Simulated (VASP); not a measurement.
The system is Ni.

```
CELL_PARAMETERS angstrom
0.00000 2.45346 2.45346
2.45346 0.00000 2.45346
2.45346 2.45346 0.00000
ATOMIC_POSITIONS crystal
Ni 0.12500 0.12500 0.12500
Ni 0.87500 0.87500 0.87500
```

This isn't the form of Ni at room conditions, which is fcc.

| Property | Result |
| --- | --- |
| Program | VASP 6.6.1 |
| Task | relaxation of cell and atoms |
| Functional | BLYP |
| Potentials or basis | VASP PAW PBE potentials, release 64 (Ni) |
| Cutoff | 600 eV |
| k mesh | 11 × 11 × 11 |
| Occupations | fermi-dirac, width 0.1 eV |
| Spin | no spin polarisation |

At the start: pressure 18.9 GPa; volume 14.77 Å³/atom.

Q: How do energy, volume and symmetry change on relaxing?

A: Over 5 steps the energy falls by 135.7 meV/atom and the volume is 17.46 Å³/atom (+18.2 %); space group Fd-3m (No. 227, to 0.1 Å) before and after.

The path:
```
step  energy change (eV)  largest force (eV/Å)  pressure (GPa)  volume (Å³)
   1              0.0000                0.0000           18.92        29.54
   2             -0.2286                0.0000           -4.71        37.64
   3             -0.2713                0.0000            0.10        34.89
   4             -0.2713                0.0000           -0.15        35.00
   5             -0.2713                0.0000            0.02        34.92
```

Final structure:
```
Ni
1.0
     0.00000    2.59430    2.59430
     2.59430    0.00000    2.59430
     2.59430    2.59430    0.00000
Ni
2
Direct
  0.12500 0.12500 0.12500
  0.87500 0.87500 0.87500
```

Caveat: the volume moved by over 15 % at a fixed basis, so the end points are rough; the PAW data sets were made with another functional, which shifts forces and pressure a little; the run has no spin polarisation.

The BLYP cell relaxation behind this (2 atoms in its input) needed 3.2 min of wall time on one MPI rank of Intel Xeon 8259CL. The command was `mpirun -np 1 vasp_std > vasp.out`. The host was shared with other jobs.
